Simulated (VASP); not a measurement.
# Sn2GeO3 (P-3m1) in VASP: single point with PBE

Aim: the single point of Sn2GeO3 with PBE.

Program: VASP 6.6.1. These are calculated values, not measurements. Logs are shortened: lines on timing, memory, paths and dates and some standing lists are left out, and cuts for length are marked.

## Step 1: The cell of the first run

It takes space group P-3m1 (No. 164, trigonal). Conventional cell: a = 3.826 Å, b = 3.826 Å, c = 7.202 Å, α = 90.00°, β = 90.00°, γ = 120.00°. Within 2.9 Å of Sn (site symmetry 3m) lie 7 O at 2.21 to 2.50 Å. Ge (site symmetry -3m) has 6 Sn at 3.28 Å and 8 O at 3.34 to 3.60 Å and 6 Ge at 3.83 Å within 4.3 Å. Within 3.3 Å of O (site symmetry -3m) lie 6 O at 2.47 Å and 6 Sn at 2.50 Å. O (site symmetry 3m) has 4 Sn at 2.21 to 2.27 Å and 3 O at 2.47 Å within 2.9 Å.

The cell was generated, and may not be a known phase.

## Step 2: Single point, PBE

INCAR reads:

```
SYSTEM = Sn2GeO3
PREC = Accurate ; ENCUT = 600
EDIFF = 1E-6 ; ISMEAR = 0
SIGMA = 0.15 ; LREAL = .FALSE.
LASPH = .TRUE. ; NELM = 120
ALGO = Normal ; ISIF = 2
LWAVE = .FALSE. ; LCHARG = .TRUE.
GGA = PE ; LELF = .TRUE.
LVHAR = .TRUE. ; NBANDS = 39
GGA_COMPAT = .FALSE.
```

KPOINTS reads:

```
regular mesh
0
G
  3 3 2
  0 0 0
```

POSCAR reads:

```
Sn2GeO3
1.0
    3.8264004865     -0.0000000025      0.0000000000
   -1.9132002411      3.3137600276      0.0000000000
    0.0000000000      0.0000000000      7.2023501029
Sn Ge O
2 1 3
Direct
    0.6666666667      0.3333333333      0.3372990016
    0.3333333333      0.6666666667      0.6627009984
    0.0000000000      0.0000000000      0.0000000000
    0.0000000000      0.0000000000      0.5000000000
    0.6666666667      0.3333333333      0.6519255913
    0.3333333333      0.6666666667      0.3480744087
```

Potentials or basis: VASP PAW PBE potentials, release 64 (Sn_d, Ge_d, O).

Launch:

```console
$ cat potpaw_PBE.64/Sn_d/POTCAR potpaw_PBE.64/Ge_d/POTCAR potpaw_PBE.64/O/POTCAR > POTCAR
$ mpirun -np 1 vasp_std > vasp.out
```

OUTCAR:

```text
SYSTEM = Sn2GeO3
   PREC = Accurate
   ENCUT = 600
   EDIFF = 1E-6
   ISMEAR = 0
   LREAL = .FALSE.
   LASPH = .TRUE.
   NELM = 120
   ISIF = 2
   GGA = PE

 ion  position               nearest neighbor table
   1  0.667  0.333  0.337-   6 2.21   6 2.21   6 2.21   5 2.27   4 2.50   4 2.50   4 2.50   2 3.22
                             2 3.22   2 3.22   3 3.28   3 3.28   3 3.28
   2  0.333  0.667  0.663-   5 2.21   5 2.21   5 2.21   6 2.27   4 2.50   4 2.50   4 2.50   1 3.22
                             1 3.22   1 3.22   3 3.28   3 3.28   3 3.28
   3  0.000  0.000  0.000-   1 3.28   2 3.28   2 3.28   1 3.28   1 3.28   2 3.28
   4  0.000  0.000  0.500-   1 2.50   2 2.50   2 2.50   1 2.50   1 2.50   2 2.50
   5  0.667  0.333  0.652-   2 2.21   2 2.21   2 2.21   1 2.27
   6  0.333  0.667  0.348-   1 2.21   1 2.21   1 2.21   2 2.27

  LATTYP: Found a hexagonal cell.
 ALAT       =     3.8264004865
 C/A-ratio  =     1.8822781693

  Lattice vectors:

 A1 = (   3.8264004865,  -0.0000000025,   0.0000000000)
 A2 = (  -1.9132002411,   3.3137600276,   0.0000000000)
 A3 = (   0.0000000000,   0.0000000000,   7.2023501029)

Analysis of symmetry for initial positions (statically):
=====================================================================
 Subroutine PRICEL returns:
 Original cell was already a primitive cell.

 Routine SETGRP: Setting up the symmetry group for a
 hexagonal supercell.

 Subroutine GETGRP returns: Found 12 space group operations
 (whereof 12 operations were pure point group operations)
 out of a pool of 24 trial point group operations.

The static configuration has the point symmetry D_3d.

Analysis of symmetry for dynamics (positions and initial velocities):
=====================================================================
 Subroutine PRICEL returns:
 Original cell was already a primitive cell.

 Routine SETGRP: Setting up the symmetry group for a
 hexagonal supercell.

 Subroutine GETGRP returns: Found 12 space group operations
 (whereof 12 operations were pure point group operations)
 out of a pool of 24 trial point group operations.

The dynamic configuration has the point symmetry D_3d.

 Subroutine INISYM returns: Found 12 space group operations
 (whereof 12 operations are pure point group operations),
 and found     1 'primitive' translations

----------------------------------------------------------------------------------------

                                     Primitive cell

  volume of cell :      91.3242

  direct lattice vectors                    reciprocal lattice vectors
     3.826400486 -0.000000003  0.000000000     0.261342221  0.150886001  0.000000000
    -1.913200241  3.313760028  0.000000000     0.000000000  0.301772003  0.000000000
     0.000000000  0.000000000  7.202350103     0.000000000  0.000000000  0.138843570

  length of vectors
     3.826400486  3.826400486  7.202350103     0.301772003  0.301772003  0.138843570

  position of ions in fractional coordinates (direct lattice)
     0.666666667  0.333333333  0.337299002
     0.333333333  0.666666667  0.662700998
     0.000000000  0.000000000  0.000000000
     0.000000000  0.000000000  0.500000000
     0.666666667  0.333333333  0.651925591
     0.333333333  0.666666667  0.348074409

  ion indices of the primitive-cell ions
   primitive index   ion index
                 1           1
                 2           2
                 3           3
                 4           4
                 5           5
                 6           6

----------------------------------------------------------------------------------------

 KPOINTS: regular mesh

Automatic generation of k-mesh.
 Grid dimensions read from file:
 generate k-points for:    3    3    2

 Generating k-lattice:

  Cartesian coordinates                     Fractional coordinates (reciprocal lattice)
     0.087114074  0.050295334  0.000000000     0.333333333  0.000000000  0.000000000
     0.000000000  0.100590668  0.000000000     0.000000000  0.333333333  0.000000000
     0.000000000  0.000000000  0.069421785     0.000000000  0.000000000  0.500000000

  Length of vectors
     0.100590668  0.100590668  0.069421785

  Shift w.r.t. Gamma in fractional coordinates (k-lattice)
     0.000000000  0.000000000  0.000000000

 Subroutine IBZKPT returns following result:
 ===========================================

 Found      6 irreducible k-points:

 Following reciprocal coordinates:
            Coordinates               Weight
  0.000000  0.000000  0.000000      1.000000
  0.333333  0.000000  0.000000      6.000000
  0.333333  0.333333  0.000000      2.000000
  0.000000  0.000000  0.500000      1.000000
  0.333333  0.000000  0.500000      6.000000
  0.333333  0.333333  0.500000      2.000000
   k-points           NKPTS =      6   k-points in BZ     NKDIM =      6   number of bands    NBANDS=     39
   number of dos      NEDOS =    301   number of ions     NIONS =      6
   total plane-waves  NPLWV =  61440
   dimension x,y,z NGX =    32 NGY =   32 NGZ =   60
   dimension x,y,z NGXF=    64 NGYF=   64 NGZF=  120
   ions per type =               2   1   3
   NGX,Y,Z   is equivalent  to a cutoff of  13.90, 13.90, 13.85 a.u.
   NGXF,Y,Z  is equivalent  to a cutoff of  27.81, 27.81, 27.70 a.u.
 SYSTEM =  Sn2GeO3
   PREC   = accura    normal or accurate (medium, high low for compatibility)
   ISTART =      0    job   : 0-new  1-cont  2-samecut
   ICHARG =      2    charge: 1-file 2-atom 10-const
   ISPIN  =      1    spin polarized calculation?
   LNONCOLLINEAR =      F non collinear calculations
   LSORBIT =      F    spin-orbit coupling
   LASPH  =      T    aspherical Exc in radial PAW
   ENCUT  =  600.0 eV  44.10 Ry    6.64 a.u.   7.64  7.64 14.38*2*pi/ulx,y,z
   NELM   =    120;   NELMIN=  2; NELMDL= -5     # of ELM steps
   EDIFF  = 0.1E-05   stopping-criterion for ELM
   LREAL  =      F    real-space projection
   EDIFFG = 0.1E-04   stopping-criterion for IOM
   NSW    =      0    number of steps for IOM
   IBRION =     -1    ionic relax: 0-MD 1-quasi-New 2-CG
   NFREE  =      0    steps in history (QN), initial steepest desc. (CG)
   ISIF   =      2    stress and relaxation
   ISYM   =      2    0-nonsym 1-usesym 2-fastsym
   POTIM  = 0.5000    time-step for ionic-motion
   TEBEG  =    0.0;   TEEND  =   0.0 temperature during run
   PSTRESS=    0.0 pullay stress
   NELECT =      60.0000    total number of electrons
   NUPDOWN=      -1.0000    fix difference up-down
   EMIN   =  10.00;   EMAX   =-10.00  energy-range for DOS
   EFERMI =   0.00;   METHOD = LEGACY
   ISMEAR =     0;   SIGMA  =   0.15  broadening in eV -4-tet -1-fermi 0-gaus
   EFERMI_NEDOS =   21; number of points for ismear=-14 and -15
   IALGO  =     38    algorithm
   IMIX   =      4    mixing-type and parameters
     AMIX     =   0.40;   BMIX     =  1.00
     AMIX_MAG =   1.60;   BMIX_MAG =  1.00
  volume/ion in A,a.u.               =      15.22       102.71
  Fermi-wavevector in a.u.,A,eV,Ry     =   1.423192  2.689442 27.558248  2.025474
  Thomas-Fermi vector in A             =   2.543815
   LORBIT       =      0    0 simple, 1 ext, 2 COOP (PROOUT), +10 PAW based schemes
   GGA     = PE    functional components
   LHFCALC =     F    Hartree Fock is set to
   AEXX    =    0.0000 exact exchange contribution
   IVDW    =     0    specifies the selected vdW correction
   LEPSILON=     F    determine dielectric tensor
   LRPA    =     F    only Hartree local field effects (RPA)
 non-spin polarized calculation
 Gauss-broadening in eV      SIGMA  =   0.15
  energy-cutoff  :      600.00
  volume of cell :       91.32
 maximum number of plane-waves:      3076
 NGX is ok and might be reduce to    30

 number of electron      60.0000006 magnetization

 Free energy of the ion-electron system (eV)
  ---------------------------------------------------
  ext. energy  EPLUGINS =         0.00000000
  ---------------------------------------------------
  free energy    TOTEN  =       -30.05254148 eV

  energy without entropy =      -30.04271181  energy(sigma->0) =      -30.04762664

 E-fermi :   7.2301     XC(G=0): -10.9634

 val. band max:        6.7320294564   @ k =   0.3333   0.0000   0.0000
 cond. band min:       7.2317666027   @ k =   0.3333   0.3333   0.5000
 fundamental gap:      0.4997371463
 Fermi energy:         7.2300729098

 k-point     1 :       0.0000    0.0000    0.0000
  band No.  band energies     occupation
      1     -18.0377      2.00000
      2     -18.0358      2.00000
      3     -18.0358      2.00000
      4     -18.0341      2.00000
      5     -18.0341      2.00000
      6     -15.0927      2.00000
[... 31 lines left out ...]
     38      14.7136      0.00000
     39      14.7176      0.00000

 k-point     2 :       0.3333    0.0000    0.0000
  band No.  band energies     occupation
      1     -18.0382      2.00000
      2     -18.0367      2.00000
      3     -18.0358      2.00000
      4     -18.0327      2.00000
      5     -18.0293      2.00000
      6     -15.0671      2.00000
[... 31 lines left out ...]
     38      13.8662      0.00000
     39      14.9196      0.00000

 k-point     3 :       0.3333    0.3333    0.0000
  band No.  band energies     occupation
      1     -18.0375      2.00000
      2     -18.0375      2.00000
      3     -18.0335      2.00000
      4     -18.0308      2.00000
      5     -18.0308      2.00000
      6     -14.9685      2.00000
[... 31 lines left out ...]
     38      14.0349      0.00000
     39      16.8289      0.00000

 k-point     4 :       0.0000    0.0000    0.5000
  band No.  band energies     occupation
      1     -18.0376      2.00000
      2     -18.0358      2.00000
      3     -18.0358      2.00000
      4     -18.0341      2.00000
      5     -18.0341      2.00000
      6     -15.0925      2.00000
[... 31 lines left out ...]
     38      13.4678      0.00000
     39      13.6616      0.00000

 k-point     5 :       0.3333    0.0000    0.5000
  band No.  band energies     occupation
      1     -18.0382      2.00000
      2     -18.0367      2.00000
      3     -18.0358      2.00000
      4     -18.0327      2.00000
      5     -18.0293      2.00000
      6     -15.0670      2.00000
[... 31 lines left out ...]
     38      14.2543      0.00000
     39      14.4581      0.00000

 k-point     6 :       0.3333    0.3333    0.5000
  band No.  band energies     occupation
      1     -18.0375      2.00000
      2     -18.0375      2.00000
      3     -18.0334      2.00000
      4     -18.0308      2.00000
      5     -18.0308      2.00000
      6     -14.9683      2.00000
[... 31 lines left out ...]
     38      14.0846      0.00000
     39      15.5978      0.00000

------------------------ aborting loop because EDIFF is reached ----------------------------------------

  FORCE on cell =-STRESS in cart. coord.  units (eV):
  Direction    XX          YY          ZZ          XY          YZ          ZX
  --------------------------------------------------------------------------------------
  -------------------------------------------------------------------------------------
  Total       -0.0476848     -0.0476848      0.1186190      0.0000000     -0.0000000     -0.0000000
  in kB       -0.8365746     -0.8365746      2.0810343      0.0000000     -0.0000000     -0.0000000
  external PRESSURE =       0.1359617 kB  Pullay stress =       0.0000000 kB

 VOLUME and BASIS-vectors are now :
 -----------------------------------------------------------------------------
  energy-cutoff  :      600.00
  volume of cell :       91.32
      direct lattice vectors                 reciprocal lattice vectors
     3.826400486 -0.000000003  0.000000000     0.261342221  0.150886001  0.000000000
    -1.913200241  3.313760028  0.000000000     0.000000000  0.301772003  0.000000000
     0.000000000  0.000000000  7.202350103     0.000000000  0.000000000  0.138843570

 POSITION                                       TOTAL-FORCE (eV/Angst)
 -----------------------------------------------------------------------------------
      1.91320      1.10459      2.42935         0.000000     -0.000000     -0.064952
      0.00000      2.20917      4.77300         0.000000      0.000000      0.064952
      0.00000      0.00000      0.00000        -0.000000     -0.000000      0.000000
      0.00000      0.00000      3.60118        -0.000000     -0.000000      0.000000
      1.91320      1.10459      4.69540        -0.000000      0.000000      0.032936
      0.00000      2.20917      2.50695         0.000000     -0.000000     -0.032936
 -----------------------------------------------------------------------------------
    total drift:                                0.000000      0.000000      0.000000

  FREE ENERGIE OF THE ION-ELECTRON SYSTEM (eV)
  ---------------------------------------------------
  free  energy   TOTEN  =       -30.0525414817 eV

  energy  without entropy=      -30.0427118074  energy(sigma->0) =      -30.04762664
```

It took 38 s on 1 thread of Intel Xeon 8481C, shared host; peak memory 0.24 GiB.

What came out:

```yaml
Free_energy: -30.0525 eV
Pressure: 0.0 GPa
Largest_force: 0.065 eV/Å
Band_gap_on_the_k_mesh: zero (bands 30 and 31 overlap by 0.65 eV)
```

Forces on the atoms (eV/Å):
```
Sn   0.000  0.000 -0.065
Sn   0.000  0.000  0.065
Ge   0.000  0.000  0.000
O    0.000  0.000  0.000
O    0.000  0.000  0.033
O    0.000  0.000 -0.033
```

Caveat: the k points lie up to 0.63 Å⁻¹ apart, too coarse for converged energies and pressures of a metal; spin-orbit coupling is left out, which moves the levels of the heavy elements.

The gap in the log of VASP goes by the Fermi energy; the results here count the filled bands.